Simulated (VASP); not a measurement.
# CdSe in VASP: settings compared

CdSe is run at these levels: r2SCAN, PBE; tasks: single point.

Program: VASP 6.6.1. These are calculated values, not measurements. Logs are shortened: lines on timing, memory, paths and dates and some standing lists are left out, and cuts for length are marked.

### Step 1. The cell of the first run

The cell holds a slab with vacuum, 2 atoms: a = 4.281 Å, b = 4.281 Å, c = 24.600 Å, α = 90.00°, β = 90.00°, γ = 120.00°.

### Step 2. Single point, r2SCAN (strain -3.0%)

The input, POSCAR:

```
CdSe
1.0
    4.2807120294      0.0000000000      0.0000000000
   -2.1403560147      3.7072053637      0.0000000000
    0.0000000000      0.0000000000     24.6000000000
Cd Se
1 1
Direct
    0.3333333333      0.6666666667      0.3241185347
    0.6666666667      0.3333333333      0.3425481319
```

The input, INCAR.step1:

```
SYSTEM = CdSe
  PREC = Accurate
  ENCUT = 440
  ISMEAR = 0
  SIGMA = 0.01
  LREAL = .FALSE.
  LASPH = .TRUE.
  NELM = 120
  LDIPOL = .TRUE.
  IDIPOL = 3
  DIPOL = 0.5 0.5 0.333
  NBANDS = 16
  GGA = PE
  ALGO = Normal
  EDIFF = 1E-5
  LWAVE = .TRUE.
  LCHARG = .FALSE.
  GGA_COMPAT = .FALSE.
  NELMDL = -8
```

The input, INCAR.step2:

```
SYSTEM = CdSe
  PREC = Accurate
  ENCUT = 440
  EDIFF = 1E-6
  ISMEAR = 0
  SIGMA = 0.01
  LREAL = .FALSE.
  LASPH = .TRUE.
  NELM = 120
  ALGO = Normal
  ISIF = 2
  LWAVE = .FALSE.
  LCHARG = .FALSE.
  LDIPOL = .TRUE.
  IDIPOL = 3
  DIPOL = 0.5 0.5 0.333
  METAGGA = R2SCAN
  LMIXTAU = .TRUE.
  NBANDS = 16
  ISTART = 1
  GGA_COMPAT = .FALSE.
```

The input, KPOINTS:

```
regular mesh
0
G
  6 6 1
  0 0 0
```

Potentials or basis: VASP PAW PBE potentials, release 64 (Cd, Se).

Run with:

```
cat potpaw_PBE.64/Cd/POTCAR potpaw_PBE.64/Se/POTCAR > POTCAR
cp INCAR.step1 INCAR
mpirun -np 1 vasp_std > vasp.out
cp INCAR.step2 INCAR
mpirun -np 1 vasp_std > vasp.out
```

OUTCAR:

```text
SYSTEM = CdSe
   PREC = Accurate
   ENCUT = 440
   EDIFF = 1E-6
   ISMEAR = 0
   LREAL = .FALSE.
   LASPH = .TRUE.
   NELM = 120
   ISIF = 2
   METAGGA = R2SCAN
   ISTART = 1

 ion  position               nearest neighbor table
   1  0.333  0.667  0.324-   2 2.51   2 2.51   2 2.51
   2  0.667  0.333  0.343-   1 2.51   1 2.51   1 2.51

  LATTYP: Found a hexagonal cell.
 ALAT       =     4.2807120294
 C/A-ratio  =     5.7467075176

  Lattice vectors:

 A1 = (   4.2807120294,   0.0000000000,   0.0000000000)
 A2 = (  -2.1403560147,   3.7072053637,   0.0000000000)
 A3 = (   0.0000000000,   0.0000000000,  24.6000000000)

Analysis of symmetry for initial positions (statically):
=====================================================================
 Subroutine PRICEL returns:
 Original cell was already a primitive cell.

 Routine SETGRP: Setting up the symmetry group for a
 hexagonal supercell.

 Subroutine GETGRP returns: Found  6 space group operations
 (whereof  6 operations were pure point group operations)
 out of a pool of 24 trial point group operations.

The static configuration has the point symmetry C_3v.

Analysis of symmetry for dynamics (positions and initial velocities):
=====================================================================
 Subroutine PRICEL returns:
 Original cell was already a primitive cell.

 Routine SETGRP: Setting up the symmetry group for a
 hexagonal supercell.

 Subroutine GETGRP returns: Found  6 space group operations
 (whereof  6 operations were pure point group operations)
 out of a pool of 24 trial point group operations.

The dynamic configuration has the point symmetry C_3v.

 Subroutine INISYM returns: Found  6 space group operations
 (whereof  6 operations are pure point group operations),
 and found     1 'primitive' translations

----------------------------------------------------------------------------------------

                                     Primitive cell

  volume of cell :     390.3892

  direct lattice vectors                    reciprocal lattice vectors
     4.280712029  0.000000000  0.000000000     0.233605997  0.134872485  0.000000000
    -2.140356015  3.707205364  0.000000000     0.000000000  0.269744970  0.000000000
     0.000000000  0.000000000 24.600000000     0.000000000  0.000000000  0.040650407

  length of vectors
     4.280712029  4.280712029 24.600000000     0.269744970  0.269744970  0.040650407

  position of ions in fractional coordinates (direct lattice)
     0.333333333  0.666666667  0.324118535
     0.666666667  0.333333333  0.342548132

  ion indices of the primitive-cell ions
   primitive index   ion index
                 1           1
                 2           2

----------------------------------------------------------------------------------------

 KPOINTS: regular mesh

Automatic generation of k-mesh.
 Grid dimensions read from file:
 generate k-points for:    6    6    1

 Generating k-lattice:

  Cartesian coordinates                     Fractional coordinates (reciprocal lattice)
     0.038934333  0.022478748  0.000000000     0.166666667  0.000000000  0.000000000
     0.000000000  0.044957495  0.000000000     0.000000000  0.166666667  0.000000000
     0.000000000  0.000000000  0.040650407     0.000000000  0.000000000  1.000000000

  Length of vectors
     0.044957495  0.044957495  0.040650407

  Shift w.r.t. Gamma in fractional coordinates (k-lattice)
     0.000000000  0.000000000  0.000000000

 Subroutine IBZKPT returns following result:
 ===========================================

 Found      7 irreducible k-points:

 Following reciprocal coordinates:
            Coordinates               Weight
  0.000000  0.000000  0.000000      1.000000
  0.166667  0.000000  0.000000      6.000000
  0.333333 -0.000000  0.000000      6.000000
  0.500000 -0.000000  0.000000      3.000000
  0.166667  0.166667  0.000000      6.000000
  0.333333  0.166667  0.000000     12.000000
  0.333333  0.333333  0.000000      2.000000
   k-points           NKPTS =      7   k-points in BZ     NKDIM =      7   number of bands    NBANDS=     16
   number of dos      NEDOS =    301   number of ions     NIONS =      2
   total plane-waves  NPLWV = 151200
   dimension x,y,z NGX =    30 NGY =   30 NGZ =  168
   dimension x,y,z NGXF=    60 NGYF=   60 NGZF=  336
   ions per type =               1   1
   NGX,Y,Z   is equivalent  to a cutoff of  11.65, 11.65, 11.35 a.u.
   NGXF,Y,Z  is equivalent  to a cutoff of  23.30, 23.30, 22.71 a.u.
 SYSTEM =  CdSe
   PREC   = accura    normal or accurate (medium, high low for compatibility)
   ISTART =      1    job   : 0-new  1-cont  2-samecut
   ICHARG =      0    charge: 1-file 2-atom 10-const
   ISPIN  =      1    spin polarized calculation?
   LNONCOLLINEAR =      F non collinear calculations
   LSORBIT =      F    spin-orbit coupling
   LASPH  =      T    aspherical Exc in radial PAW
   ENCUT  =  440.0 eV  32.34 Ry    5.69 a.u.   7.32  7.32 42.07*2*pi/ulx,y,z
   NELM   =    120;   NELMIN=  2; NELMDL=  0     # of ELM steps
   EDIFF  = 0.1E-05   stopping-criterion for ELM
   LREAL  =      F    real-space projection
   EDIFFG = 0.1E-04   stopping-criterion for IOM
   NSW    =      0    number of steps for IOM
   IBRION =     -1    ionic relax: 0-MD 1-quasi-New 2-CG
   NFREE  =      0    steps in history (QN), initial steepest desc. (CG)
   ISIF   =      2    stress and relaxation
   ISYM   =      2    0-nonsym 1-usesym 2-fastsym
   POTIM  = 0.5000    time-step for ionic-motion
   TEBEG  =    0.0;   TEEND  =   0.0 temperature during run
   PSTRESS=    0.0 pullay stress
   NELECT =      18.0000    total number of electrons
   NUPDOWN=      -1.0000    fix difference up-down
   EMIN   =  10.00;   EMAX   =-10.00  energy-range for DOS
   EFERMI =   0.00;   METHOD = LEGACY
   ISMEAR =     0;   SIGMA  =   0.01  broadening in eV -4-tet -1-fermi 0-gaus
   EFERMI_NEDOS =   21; number of points for ismear=-14 and -15
   IALGO  =     38    algorithm
   IMIX   =      4    mixing-type and parameters
     AMIX     =   0.40;   BMIX     =  1.00
     AMIX_MAG =   1.60;   BMIX_MAG =  1.00
  volume/ion in A,a.u.               =     195.19      1317.24
  Fermi-wavevector in a.u.,A,eV,Ry     =   0.587038  1.109341  4.688757  0.344614
  Thomas-Fermi vector in A             =   1.633756
   LORBIT       =      0    0 simple, 1 ext, 2 COOP (PROOUT), +10 PAW based schemes
   METAGGA = R2SCAN    functional components
   LHFCALC =     F    Hartree Fock is set to
   AEXX    =    0.0000 exact exchange contribution
   IVDW    =     0    specifies the selected vdW correction
   LEPSILON=     F    determine dielectric tensor
   LRPA    =     F    only Hartree local field effects (RPA)
 non-spin polarized calculation
 Gauss-broadening in eV      SIGMA  =   0.01
  energy-cutoff  :      440.00
  volume of cell :      390.39
 maximum number of plane-waves:      8275
 NGX is ok and might be reduce to    30
   NGX = 15   NGY = 15   NGZ = 85

 number of electron      18.0000003 magnetization

 dipolmoment           0.000000      0.000000      0.099317 electrons x Angstroem

 Free energy of the ion-electron system (eV)
  ---------------------------------------------------
  ext. energy  EPLUGINS =         0.00000000
  ---------------------------------------------------
  free energy    TOTEN  =       -35.19455193 eV

  energy without entropy =      -35.19455193  energy(sigma->0) =      -35.19455193

 E-fermi :  -4.6725     XC(G=0):  -1.6651

 val. band max:       -4.7180979479   @ k =   0.0000   0.0000   0.0000
 cond. band min:      -2.7867404744   @ k =   0.0000   0.0000   0.0000
 fundamental gap:      1.9313574735
 Fermi energy:        -4.6725216045

 k-point     1 :       0.0000    0.0000    0.0000
  band No.  band energies     occupation
      1     -17.3978      2.00000
      2     -13.0133      2.00000
      3     -13.0133      2.00000
      4     -12.5164      2.00000
      5     -12.5164      2.00000
      6     -12.3876      2.00000
[... 8 lines left out ...]
     15       2.0982      0.00000
     16       2.3860      0.00000

 k-point     2 :       0.1667    0.0000    0.0000
  band No.  band energies     occupation
      1     -17.3152      2.00000
      2     -12.9629      2.00000
      3     -12.9500      2.00000
      4     -12.5474      2.00000
      5     -12.5175      2.00000
      6     -12.3415      2.00000
[... 8 lines left out ...]
     15       2.0317      0.00000
     16       2.4397      0.00000

 k-point     3 :       0.3333   -0.0000    0.0000
  band No.  band energies     occupation
      1     -17.1485      2.00000
      2     -12.8206      2.00000
      3     -12.8145      2.00000
      4     -12.5910      2.00000
      5     -12.5137      2.00000
      6     -12.2230      2.00000
[... 8 lines left out ...]
     15       2.9889      0.00000
     16       3.1802      0.00000

 k-point     4 :       0.5000   -0.0000    0.0000
  band No.  band energies     occupation
      1     -17.0650      2.00000
      2     -12.7573      2.00000
      3     -12.7332      2.00000
      4     -12.5927      2.00000
      5     -12.5054      2.00000
      6     -12.1101      2.00000
[... 8 lines left out ...]
     15       3.4110      0.00000
     16       3.8628      0.00000

 k-point     5 :       0.1667    0.1667    0.0000
  band No.  band energies     occupation
      1     -17.1904      2.00000
      2     -12.8916      2.00000
      3     -12.8211      2.00000
      4     -12.5818      2.00000
      5     -12.5189      2.00000
      6     -12.2557      2.00000
[... 8 lines left out ...]
     15       2.3418      0.00000
     16       2.9736      0.00000

 k-point     6 :       0.3333    0.1667    0.0000
  band No.  band energies     occupation
      1     -17.0657      2.00000
      2     -12.7845      2.00000
      3     -12.7176      2.00000
      4     -12.5998      2.00000
      5     -12.5204      2.00000
      6     -12.0814      2.00000
[... 8 lines left out ...]
     15       3.3264      0.00000
     16       3.7720      0.00000

 k-point     7 :       0.3333    0.3333    0.0000
  band No.  band energies     occupation
      1     -17.0250      2.00000
      2     -12.7292      2.00000
      3     -12.7160      2.00000
      4     -12.6014      2.00000
      5     -12.5424      2.00000
      6     -11.9548      2.00000
[... 8 lines left out ...]
     15       4.0100      0.00000
     16       4.1766      0.00000

------------------------ aborting loop because EDIFF is reached ----------------------------------------

 vacuum level on the upper side and lower side of the slab       (xc-potential included)         0.562        -0.543

  FORCE on cell =-STRESS in cart. coord.  units (eV):
  Direction    XX          YY          ZZ          XY          YZ          ZX
  --------------------------------------------------------------------------------------
  -------------------------------------------------------------------------------------
  Total        1.6097052      1.6097052     -0.0474102      0.0000000     -0.0000000      0.0000000
  in kB        6.6063134      6.6063134     -0.1945739      0.0000000     -0.0000000      0.0000000
  external PRESSURE =       4.3393510 kB  Pullay stress =       0.0000000 kB

 VOLUME and BASIS-vectors are now :
 -----------------------------------------------------------------------------
  energy-cutoff  :      440.00
  volume of cell :      390.39
      direct lattice vectors                 reciprocal lattice vectors
     4.280712029  0.000000000  0.000000000     0.233605997  0.134872485  0.000000000
    -2.140356015  3.707205364  0.000000000     0.000000000  0.269744970  0.000000000
     0.000000000  0.000000000 24.600000000     0.000000000  0.000000000  0.040650407

 POSITION                                       TOTAL-FORCE (eV/Angst)
 -----------------------------------------------------------------------------------
     -0.00000      2.47147      7.97332        -0.000000     -0.000000     -0.024442
      2.14036      1.23574      8.42668         0.000000      0.000000      0.024442
 -----------------------------------------------------------------------------------
    total drift:                               -0.000000     -0.000000     -0.001008

  FREE ENERGIE OF THE ION-ELECTRON SYSTEM (eV)
  ---------------------------------------------------
  free  energy   TOTEN  =       -35.1945519306 eV

  energy  without entropy=      -35.1945519306  energy(sigma->0) =      -35.19455193

 vacuum level on the upper side and lower side of the slab         1.450         0.318
```

It took 6.7 min on 1 thread of Intel Xeon 8481C, shared host; peak memory 0.41 GiB.

What came out:

```
Free energy            : -35.1946 eV
Largest force          : 0.024 eV/Å
Band gap on the k mesh : 1.93 eV
```

Forces on the atoms (eV/Å):
```
Cd   0.000  0.000 -0.024
Se   0.000  0.000  0.024
```

Caveat: the cell differs from its parent crystal (strain -3.0%); the PAW data sets were made with another functional, which shifts forces and pressure a little.

### Step 3. Single point, PBE (strain -3.0%)

The input, INCAR:

```
SYSTEM = CdSe
  PREC = Accurate
  ENCUT = 400
  EDIFF = 1E-6
  ISMEAR = -1
  SIGMA = 0.02
  LREAL = .FALSE.
  LASPH = .TRUE.
  NELM = 120
  ALGO = Normal
  ISIF = 2
  LWAVE = .FALSE.
  LCHARG = .FALSE.
  LDIPOL = .TRUE.
  IDIPOL = 3
  DIPOL = 0.5 0.5 0.333
  GGA = PE
  NBANDS = 16
  GGA_COMPAT = .FALSE.
  NELMDL = -8
```

KPOINTS is that of step 2.

POSCAR is that of step 2.

Potentials or basis: VASP PAW PBE potentials, release 64 (Cd, Se).

Run with:

```
cat potpaw_PBE.64/Cd/POTCAR potpaw_PBE.64/Se/POTCAR > POTCAR
mpirun -np 1 vasp_std > vasp.out
```

It took 86 s on 1 thread of Intel Xeon (Emerald Rapids), shared host; peak memory 0.34 GiB.

The run converged. Its results:

```
Free energy            : -4.9023 eV
Largest force          : 0.146 eV/Å
Band gap on the k mesh : 1.47 eV
```

Forces in eV/Å, atoms in the order of the input:
```
Cd   0.000  0.000 -0.146
Se   0.000  0.000  0.146
```

Levels at points of the mesh, in eV from the valence-band top:
```csv
k point,band 7,band 8,band 9,band 10,band 11,band 12
"(0.00, 0.00, 0.00)",-1.67,0.00,0.00,1.47,4.22,5.17
"(0.50, 0.00, 0.00)",-3.97,-1.33,-0.56,3.17,4.08,6.66
```

Caveat: the cell differs from its parent crystal (strain -3.0%).
